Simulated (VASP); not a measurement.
# P (Im-3m) in VASP: notebook

Runs on P. Level: PBE. Tasks: single point, relaxation of cell and atoms.

All numbers are computed with VASP 6.6.1; they aren't measurements. Logs are shortened: lines on timing, memory, paths and dates and some standing lists are left out, and cuts for length are marked.

**1. The cell of the first run**

It takes space group Im-3m (No. 229, cubic). Conventional cell: a = 6.695 Å, b = 6.695 Å, c = 6.695 Å, α = 90.00°, β = 90.00°, γ = 90.00°. Within 2.7 Å of P (site symmetry 3m) lie 4 P at 2.03 to 2.18 Å.

The cell was generated, and may not be a known phase.

**2. Single point, PBE**

INCAR reads:

```
SYSTEM = P
PREC     = Accurate       ! precision mode
ENCUT    = 520            ! plane-wave cutoff, eV
EDIFF    = 1E-7           ! SCF threshold, eV
ISMEAR   = 0              ! smearing method
SIGMA    = 0.1            ! smearing width, eV
LREAL    = .False.        ! projectors in reciprocal space
LASPH    = .True.         ! aspherical terms in the spheres
NELM     = 80             ! most SCF steps
ALGO     = Normal         ! electronic algorithm
ISIF     = 2              ! what is computed and relaxed
LWAVE    = .False.        ! write WAVECAR
LCHARG   = .True.         ! write CHGCAR
GGA      = PE             ! functional
LELF     = .True.         ! ELF
LVHAR    = .True.       
NBANDS   = 30             ! bands
```

KPOINTS reads:

```
Automatic mesh
0
Gamma
  4 4 4
  0 0 0
```

POSCAR reads:

```
P
1.0
   -3.3476780500      3.3476780500      3.3476780500
    3.3476780500     -3.3476780500      3.3476780500
    3.3476780500      3.3476780500     -3.3476780500
P
8
Direct
    0.3253069500      0.0000000000      0.0000000000
    0.6746930500      0.6746930500      0.6746930500
    0.0000000000      0.3253069500      0.0000000000
    0.0000000000      0.0000000000      0.3253069500
    0.0000000000      0.6746930500      0.0000000000
    0.3253069500      0.3253069500      0.3253069500
    0.6746930500      0.0000000000      0.0000000000
    0.0000000000      0.0000000000      0.6746930500
```

Potentials or basis: VASP PAW PBE potentials, release 64 (P).

Started as:

```bash
cat potpaw_PBE.64/P/POTCAR > POTCAR
mpirun -np 1 vasp_std > vasp.out
```

OUTCAR:

```text
SYSTEM = P
   PREC = Accurate
   ENCUT = 520
   EDIFF = 1E-7
   ISMEAR = 0
   LREAL = .False.
   LASPH = .True.
   NELM = 80
   ISIF = 2
   GGA = PE

 ion  position               nearest neighbor table
   1  0.325  0.000  0.000-   7 2.03   6 2.18   5 2.18   8 2.18
   2  0.675  0.675  0.675-   6 2.03   5 2.18   7 2.18   8 2.18
   3  0.000  0.325  0.000-   5 2.03   6 2.18   7 2.18   8 2.18
   4  0.000  0.000  0.325-   8 2.03   6 2.18   7 2.18   5 2.18
   5  0.000  0.675  0.000-   3 2.03   2 2.18   1 2.18   4 2.18
   6  0.325  0.325  0.325-   2 2.03   1 2.18   3 2.18   4 2.18
   7  0.675  0.000  0.000-   1 2.03   2 2.18   3 2.18   4 2.18
   8  0.000  0.000  0.675-   4 2.03   2 2.18   3 2.18   1 2.18

  LATTYP: Found a body centered cubic cell.
 ALAT       =     6.6953561000

  Lattice vectors:

 A1 = (  -3.3476780500,   3.3476780500,   3.3476780500)
 A2 = (   3.3476780500,  -3.3476780500,   3.3476780500)
 A3 = (   3.3476780500,   3.3476780500,  -3.3476780500)

Analysis of symmetry for initial positions (statically):
=====================================================================
 Subroutine PRICEL returns:
 Original cell was already a primitive cell.

 Routine SETGRP: Setting up the symmetry group for a
 body centered cubic supercell.

 Subroutine GETGRP returns: Found 48 space group operations
 (whereof 48 operations were pure point group operations)
 out of a pool of 48 trial point group operations.

The static configuration has the point symmetry O_h .

Analysis of symmetry for dynamics (positions and initial velocities):
=====================================================================
 Subroutine PRICEL returns:
 Original cell was already a primitive cell.

 Routine SETGRP: Setting up the symmetry group for a
 body centered cubic supercell.

 Subroutine GETGRP returns: Found 48 space group operations
 (whereof 48 operations were pure point group operations)
 out of a pool of 48 trial point group operations.

The dynamic configuration has the point symmetry O_h .

 Subroutine INISYM returns: Found 48 space group operations
 (whereof 48 operations are pure point group operations),
 and found     1 'primitive' translations

----------------------------------------------------------------------------------------

                                     Primitive cell

  volume of cell :     150.0690

  direct lattice vectors                    reciprocal lattice vectors
    -3.347678050  3.347678050  3.347678050     0.000000000  0.149357254  0.149357254
     3.347678050 -3.347678050  3.347678050     0.149357254  0.000000000  0.149357254
     3.347678050  3.347678050 -3.347678050     0.149357254  0.149357254  0.000000000

  length of vectors
     5.798348470  5.798348470  5.798348470     0.211223054  0.211223054  0.211223054

  position of ions in fractional coordinates (direct lattice)
     0.325306950  0.000000000  0.000000000
     0.674693050  0.674693050  0.674693050
     0.000000000  0.325306950  0.000000000
     0.000000000  0.000000000  0.325306950
     0.000000000  0.674693050  0.000000000
     0.325306950  0.325306950  0.325306950
     0.674693050  0.000000000  0.000000000
     0.000000000  0.000000000  0.674693050

  ion indices of the primitive-cell ions
   primitive index   ion index
                 1           1
                 2           2
                 3           3
                 4           4
                 5           5
                 6           6
                 7           7
                 8           8

----------------------------------------------------------------------------------------

 KPOINTS: Automatic mesh

Automatic generation of k-mesh.
 Grid dimensions read from file:
 generate k-points for:    4    4    4

 Generating k-lattice:

  Cartesian coordinates                     Fractional coordinates (reciprocal lattice)
     0.000000000  0.037339313  0.037339313     0.250000000  0.000000000  0.000000000
     0.037339313  0.000000000  0.037339313     0.000000000  0.250000000  0.000000000
     0.037339313  0.037339313  0.000000000     0.000000000  0.000000000  0.250000000

  Length of vectors
     0.052805763  0.052805763  0.052805763

  Shift w.r.t. Gamma in fractional coordinates (k-lattice)
     0.000000000  0.000000000  0.000000000

 Subroutine IBZKPT returns following result:
 ===========================================

 Found      8 irreducible k-points:

 Following reciprocal coordinates:
            Coordinates               Weight
  0.000000  0.000000  0.000000      1.000000
  0.250000  0.000000  0.000000     12.000000
  0.500000  0.000000  0.000000      6.000000
  0.250000  0.250000  0.000000     24.000000
  0.250000  0.250000  0.250000      2.000000
 -0.250000  0.250000  0.250000      6.000000
  0.500000  0.500000  0.250000     12.000000
  0.500000  0.500000  0.500000      1.000000
   k-points           NKPTS =      8   k-points in BZ     NKDIM =      8   number of bands    NBANDS=     30
   number of dos      NEDOS =    301   number of ions     NIONS =      8
   total plane-waves  NPLWV = 110592
   dimension x,y,z NGX =    48 NGY =   48 NGZ =   48
   dimension x,y,z NGXF=    96 NGYF=   96 NGZF=   96
   ions per type =               8
   NGX,Y,Z   is equivalent  to a cutoff of  13.76, 13.76, 13.76 a.u.
   NGXF,Y,Z  is equivalent  to a cutoff of  27.52, 27.52, 27.52 a.u.
 SYSTEM =  P
   PREC   = accura    normal or accurate (medium, high low for compatibility)
   ISTART =      0    job   : 0-new  1-cont  2-samecut
   ICHARG =      2    charge: 1-file 2-atom 10-const
   ISPIN  =      1    spin polarized calculation?
   LNONCOLLINEAR =      F non collinear calculations
   LSORBIT =      F    spin-orbit coupling
   LASPH  =      T    aspherical Exc in radial PAW
   ENCUT  =  520.0 eV  38.22 Ry    6.18 a.u.  10.78 10.78 10.78*2*pi/ulx,y,z
   NELM   =     80;   NELMIN=  2; NELMDL= -5     # of ELM steps
   EDIFF  = 0.1E-06   stopping-criterion for ELM
   LREAL  =      F    real-space projection
   EDIFFG = 0.1E-05   stopping-criterion for IOM
   NSW    =      0    number of steps for IOM
   IBRION =     -1    ionic relax: 0-MD 1-quasi-New 2-CG
   NFREE  =      0    steps in history (QN), initial steepest desc. (CG)
   ISIF   =      2    stress and relaxation
   ISYM   =      2    0-nonsym 1-usesym 2-fastsym
   POTIM  = 0.5000    time-step for ionic-motion
   TEBEG  =    0.0;   TEEND  =   0.0 temperature during run
   PSTRESS=    0.0 pullay stress
   NELECT =      40.0000    total number of electrons
   NUPDOWN=      -1.0000    fix difference up-down
   EMIN   =  10.00;   EMAX   =-10.00  energy-range for DOS
   EFERMI =   0.00;   METHOD = LEGACY
   ISMEAR =     0;   SIGMA  =   0.10  broadening in eV -4-tet -1-fermi 0-gaus
   EFERMI_NEDOS =   21; number of points for ismear=-14 and -15
   IALGO  =     38    algorithm
   IMIX   =      4    mixing-type and parameters
     AMIX     =   0.40;   BMIX     =  1.00
     AMIX_MAG =   1.60;   BMIX_MAG =  1.00
  volume/ion in A,a.u.               =      18.76       126.59
  Fermi-wavevector in a.u.,A,eV,Ry     =   1.053573  1.990964 15.102675  1.110015
  Thomas-Fermi vector in A             =   2.188699
   LORBIT       =      0    0 simple, 1 ext, 2 COOP (PROOUT), +10 PAW based schemes
   GGA     = PE    functional components
   LHFCALC =     F    Hartree Fock is set to
   AEXX    =    0.0000 exact exchange contribution
   IVDW    =     0    specifies the selected vdW correction
   LEPSILON=     F    determine dielectric tensor
   LRPA    =     F    only Hartree local field effects (RPA)
 non-spin polarized calculation
 Gauss-broadening in eV      SIGMA  =   0.10
  energy-cutoff  :      520.00
  volume of cell :      150.07
 maximum number of plane-waves:      4093
 NGX is ok and might be reduce to    48

 number of electron      39.9999998 magnetization

 Free energy of the ion-electron system (eV)
  ---------------------------------------------------
  ext. energy  EPLUGINS =         0.00000000
  ---------------------------------------------------
  free energy    TOTEN  =       -35.77713174 eV

  energy without entropy =      -35.75030659  energy(sigma->0) =      -35.76371916

 E-fermi :   6.9176     XC(G=0):  -9.5154

 val. band max:        6.9133352232   @ k =   0.5000   0.5000   0.2500
 cond. band min:       6.9186643760   @ k =   0.5000   0.0000   0.0000
 fundamental gap:      0.0053291528
 Fermi energy:         6.9175601700

 k-point     1 :       0.0000    0.0000    0.0000
  band No.  band energies     occupation
      1     -10.9393      2.00000
      2      -6.1144      2.00000
      3      -6.1144      2.00000
      4      -6.1144      2.00000
      5      -6.0766      2.00000
      6      -6.0766      2.00000
[... 22 lines left out ...]
     29      11.6208      0.00000
     30      11.6208      0.00000

 k-point     2 :       0.2500    0.0000    0.0000
  band No.  band energies     occupation
      1     -10.7181      2.00000
      2      -7.5963      2.00000
      3      -7.1768      2.00000
      4      -6.1632      2.00000
      5      -6.0461      2.00000
      6      -5.1416      2.00000
[... 22 lines left out ...]
     29      10.4427      0.00000
     30      10.5767      0.00000

 k-point     3 :       0.5000    0.0000    0.0000
  band No.  band energies     occupation
      1     -10.4030      2.00000
      2      -8.4106      2.00000
      3      -7.5405      2.00000
      4      -6.2103      2.00000
      5      -6.0148      2.00000
      6      -4.9526      2.00000
[... 154 lines left out ...]
     29      10.9020      0.00000
     30      11.0889      0.00000

 k-point     8 :       0.5000    0.5000    0.5000
  band No.  band energies     occupation
      1      -9.7183      2.00000
      2      -8.3214      2.00000
      3      -8.3214      2.00000
      4      -8.3214      2.00000
      5      -4.3848      2.00000
      6      -1.9310      2.00000
[... 22 lines left out ...]
     29      11.5469      0.00000
     30      11.5469      0.00000

------------------------ aborting loop because EDIFF is reached ----------------------------------------

  FORCE on cell =-STRESS in cart. coord.  units (eV):
  Direction    XX          YY          ZZ          XY          YZ          ZX
  --------------------------------------------------------------------------------------
  -------------------------------------------------------------------------------------
  Total       16.7278304     16.7278304     16.7278304     -0.0000000     -0.0000000      0.0000000
  in kB      178.5908294    178.5908294    178.5908294     -0.0000000     -0.0000000      0.0000000
  external PRESSURE =     178.5908294 kB  Pullay stress =       0.0000000 kB

 VOLUME and BASIS-vectors are now :
 -----------------------------------------------------------------------------
  energy-cutoff  :      520.00
  volume of cell :      150.07
      direct lattice vectors                 reciprocal lattice vectors
    -3.347678050  3.347678050  3.347678050     0.000000000  0.149357254  0.149357254
     3.347678050 -3.347678050  3.347678050     0.149357254  0.000000000  0.149357254
     3.347678050  3.347678050 -3.347678050     0.149357254  0.149357254  0.000000000

 POSITION                                       TOTAL-FORCE (eV/Angst)
 -----------------------------------------------------------------------------------
     -1.08902      1.08902      1.08902        -0.013348      0.013348      0.013348
      2.25866      2.25866      2.25866        -0.013348     -0.013348     -0.013348
      1.08902     -1.08902      1.08902         0.013348     -0.013348      0.013348
      1.08902      1.08902     -1.08902         0.013348      0.013348     -0.013348
      2.25866     -2.25866      2.25866        -0.013348      0.013348     -0.013348
      1.08902      1.08902      1.08902         0.013348      0.013348      0.013348
     -2.25866      2.25866      2.25866         0.013348     -0.013348     -0.013348
      2.25866      2.25866     -2.25866        -0.013348     -0.013348      0.013348
 -----------------------------------------------------------------------------------
    total drift:                                0.000000      0.000000     -0.000000

  FREE ENERGIE OF THE ION-ELECTRON SYSTEM (eV)
  ---------------------------------------------------
  free  energy   TOTEN  =       -35.7771317353 eV

  energy  without entropy=      -35.7503065865  energy(sigma->0) =      -35.76371916
```

Wall time 98 s (1 thread of Oxide Virtual Turin-like, shared host); peak memory 0.26 GiB.

What came out:

* Free energy: -35.7771 eV
* Pressure: 17.9 GPa
* Largest force: 0.023 eV/Å
* Band gap on the k mesh: zero (bands 20 and 21 overlap by 0.43 eV)

Forces in eV/Å, atoms in the order of the input:
```
P   -0.013  0.013  0.013
P   -0.013 -0.013 -0.013
P    0.013 -0.013  0.013
P    0.013  0.013 -0.013
P   -0.013  0.013 -0.013
P    0.013  0.013  0.013
P    0.013 -0.013 -0.013
P   -0.013 -0.013  0.013
```

Caveat: the cell stands under pressure.

**3. Single point, PBE**

This run uses another cell than the first one, of 47.06 Å³/atom.

INCAR reads:

```
PREC = Accurate
ENCUT = 520
EDIFF = 1E-7
ISMEAR = 0
SIGMA = 0.1
LREAL = False
LASPH = True
NELM = 80
ALGO = Normal
ISIF = 2
LWAVE = False
LCHARG = False
GGA = PE
NBANDS = 30
```

KPOINTS reads:

```
regular mesh
0
Gamma
  4 4 4
```

POSCAR reads:

```
P
1.0
   -4.5486695537      4.5486695537      4.5486695537
    4.5486695537     -4.5486695537      4.5486695537
    4.5486695537      4.5486695537     -4.5486695537
P
8
Direct
    0.2529875010      0.0000000000      0.0000000000
    0.7470124990      0.7470124990      0.7470124990
    0.0000000000      0.2529875010      0.0000000000
    0.0000000000      0.0000000000      0.2529875010
    0.0000000000      0.7470124990      0.0000000000
    0.2529875010      0.2529875010      0.2529875010
    0.7470124990      0.0000000000      0.0000000000
    0.0000000000      0.0000000000      0.7470124990
```

Potentials or basis: VASP PAW PBE potentials, release 64 (P).

Started as:

```bash
cat potpaw_PBE.64/P/POTCAR > POTCAR
mpirun -np 1 vasp_std > vasp.out
```

Wall time 2.9 min (1 thread of Oxide Virtual Turin-like, shared host); peak memory 0.45 GiB.

The run converged. Its results:

| Item | Value |
| --- | --- |
| Free energy | -39.7578 eV |
| Pressure | 0.1 GPa |
| Largest force | 0.115 eV/Å |
| Band gap on the k mesh | 0.59 eV |

Forces in eV/Å, atoms in the order of the input:
```
P    0.066 -0.066 -0.066
P    0.066  0.066  0.066
P   -0.066  0.066 -0.066
P   -0.066 -0.066  0.066
P    0.066 -0.066  0.066
P   -0.066 -0.066 -0.066
P   -0.066  0.066  0.066
P    0.066  0.066 -0.066
```

Levels at points of the mesh, in eV from the valence-band top:
```tsv
k point	band 18	band 19	band 20	band 21	band 22	band 23
(0.00, 0.00, 0.00)	-0.86	-0.86	-0.86	0.84	0.84	0.84
(0.50, 0.00, 0.00)	-0.87	-0.44	0.00	0.59	0.89	0.93
(0.50, 0.50, 0.50)	-0.05	-0.05	-0.05	0.97	0.97	0.97
```

Caveat: this functional lacks dispersion, which holds the molecules together, so the pressure and a relaxed volume are unreliable.

**4. Relaxation of cell and atoms, PBE**

INCAR reads:

```
SYSTEM = P
PREC     = Accurate       ! precision mode
ENCUT    = 600            ! plane-wave cutoff, eV
EDIFF    = 1E-6           ! SCF threshold, eV
ISMEAR   = 0              ! smearing method
SIGMA    = 0.1            ! smearing width, eV
LREAL    = .False.        ! projectors in reciprocal space
LASPH    = .True.         ! aspherical terms in the spheres
NELM     = 100            ! most SCF steps
ALGO     = Normal         ! electronic algorithm
ISIF     = 3              ! what is computed and relaxed
LWAVE    = .False.        ! write WAVECAR
LCHARG   = .False.        ! write CHGCAR
GGA      = PE             ! functional
IBRION   = 2              ! ionic algorithm
NSW      = 90             ! ionic steps
EDIFFG   = -0.04          ! ionic threshold
```

KPOINTS reads:

```
regular mesh
0
Gamma
  4 4 4
  0 0 0
```

POSCAR reads:

```
P
1.0
   -3.3476780500      3.3476780500      3.3476780500
    3.3476780500     -3.3476780500      3.3476780500
    3.3476780500      3.3476780500     -3.3476780500
P
8
Direct
    0.3253069500      0.0000000000      0.0000000000
    0.6746930500      0.6746930500      0.6746930500
    0.0000000000      0.3253069500      0.0000000000
    0.0000000000      0.0000000000      0.3253069500
    0.0000000000      0.6746930500      0.0000000000
    0.3253069500      0.3253069500      0.3253069500
    0.6746930500      0.0000000000      0.0000000000
    0.0000000000      0.0000000000      0.6746930500
```

Started as:

```bash
cat potpaw_PBE.64/P/POTCAR > POTCAR
mpirun -np 1 vasp_std > vasp.out
```

Wall time 23 min (1 thread of Oxide Virtual Turin-like, shared host); peak memory 0.29 GiB.

It converged, with:

| Property | Result |
| --- | --- |
| Free energy | -39.7780 eV |
| Relaxed volume | 57.16 Å³/atom |
| Relaxed cell | a = 8.406 Å, b = 8.406 Å, c = 8.406 Å, α = 109.47°, β = 109.47°, γ = 109.47° |
| Space group after relaxing (to 0.1 Å) | Im-3m (No. 229) |
| Energy gained by relaxing | 499.7 meV/atom |
| Ionic steps | 29 |
| Pressure after relaxing | 0.0 GPa |
| Largest force after relaxing | 0.038 eV/Å |
| Band gap on the k mesh | 0.91 eV |

Forces on the atoms (eV/Å):
```
P   -0.022  0.022  0.022
P   -0.022 -0.022 -0.022
P    0.022 -0.022  0.022
P    0.022  0.022 -0.022
P   -0.022  0.022 -0.022
P    0.022  0.022  0.022
P    0.022 -0.022 -0.022
P   -0.022 -0.022  0.022
```

Step by step:
| step | energy change (eV) | largest force (eV/Å) | pressure (GPa) | volume (Å³) |
| --- | --- | --- | --- | --- |
| 1 | 0.0000 | 0.0223 | 17.87 | 150.07 |
| 2 | -2.2243 | 0.4419 | -0.31 | 200.25 |
| 3 | -2.2259 | 0.4322 | 0.07 | 198.46 |
| 4 | -2.2974 | 0.4123 | 0.14 | 199.35 |
| 5 | -2.4197 | 0.0262 | 1.46 | 202.06 |
| 6 | -2.4698 | 0.0686 | 0.72 | 209.19 |
| 7 | -2.5417 | 0.4034 | -0.38 | 224.98 |
| 8 | -2.7249 | 0.9839 | -1.61 | 258.89 |
| 9 | -3.1212 | 1.5097 | -2.91 | 336.61 |
| 10 | -3.0258 | 1.3231 | -2.07 | 304.70 |
| 11 | -3.1065 | 1.4296 | -2.52 | 323.01 |
| 12 | -3.1148 | 1.4345 | -2.55 | 324.58 |
| 13 | -3.1381 | 1.4475 | -2.65 | 329.31 |
| 14 | -3.1771 | 1.4711 | -2.83 | 338.91 |
| 15 | -3.2278 | 1.5098 | -3.10 | 358.66 |
| 16 | -3.2848 | 1.4573 | -2.96 | 359.21 |
| 17 | -3.4441 | 1.2926 | -2.55 | 360.86 |
| 18 | -3.7037 | 0.9217 | -1.67 | 364.18 |
| 19 | -3.9393 | 0.0035 | 0.41 | 370.88 |
| 20 | -3.9395 | 0.0427 | 0.50 | 371.13 |
| 21 | -3.9435 | 0.0447 | 0.48 | 372.78 |
| 22 | -3.9544 | 0.0512 | 0.44 | 377.77 |
| 23 | -3.9722 | 0.0667 | 0.39 | 387.90 |
| 24 | -3.9934 | 0.1074 | 0.33 | 408.68 |
| 25 | -3.9887 | 0.2360 | 0.37 | 452.45 |
| 26 | -3.9274 | 0.4862 | -0.99 | 480.44 |
| 27 | -3.9966 | 0.0424 | -0.01 | 459.35 |
| 28 | -3.9966 | 0.0466 | 0.00 | 459.20 |
| 29 | -3.9977 | 0.0379 | -0.01 | 457.25 |

Final structure:
```yaml
crystal:
  lattice:
    - [-4.85325, 4.85325, 4.85325]
    - [4.85325, -4.85325, 4.85325]
    - [4.85325, 4.85325, -4.85325]
  atoms:
    - { symbol: P, position: [0.23642, 0.00000, 0.00000] }
    - { symbol: P, position: [0.76358, 0.76358, 0.76358] }
    - { symbol: P, position: [0.00000, 0.23642, 0.00000] }
    - { symbol: P, position: [0.00000, 0.00000, 0.23642] }
    - { symbol: P, position: [0.00000, 0.76358, 0.00000] }
    - { symbol: P, position: [0.23642, 0.23642, 0.23642] }
    - { symbol: P, position: [0.76358, 0.00000, 0.00000] }
    - { symbol: P, position: [0.00000, 0.00000, 0.76358] }
```

Levels at points of the mesh, in eV from the valence-band top:
```
           k point  band 16  band 17  band 18  band 19  band 20  band 21  band 22  band 23  band 24  band 25
(0.00, 0.00, 0.00)    -1.92    -1.92    -0.44    -0.44    -0.44     1.06     1.06     1.06     3.43     3.43
(0.50, 0.00, 0.00)    -2.11    -1.92    -0.45    -0.23     0.00     0.91     1.08     1.11     3.13     3.27
(0.50, 0.50, 0.50)    -2.31    -2.31    -0.02    -0.02    -0.02     1.11     1.11     1.11     3.25     3.25
```

Caveat: the volume moved by over 15 % at a fixed basis, so the end points are rough.

(Continued in part 2 of 2.)
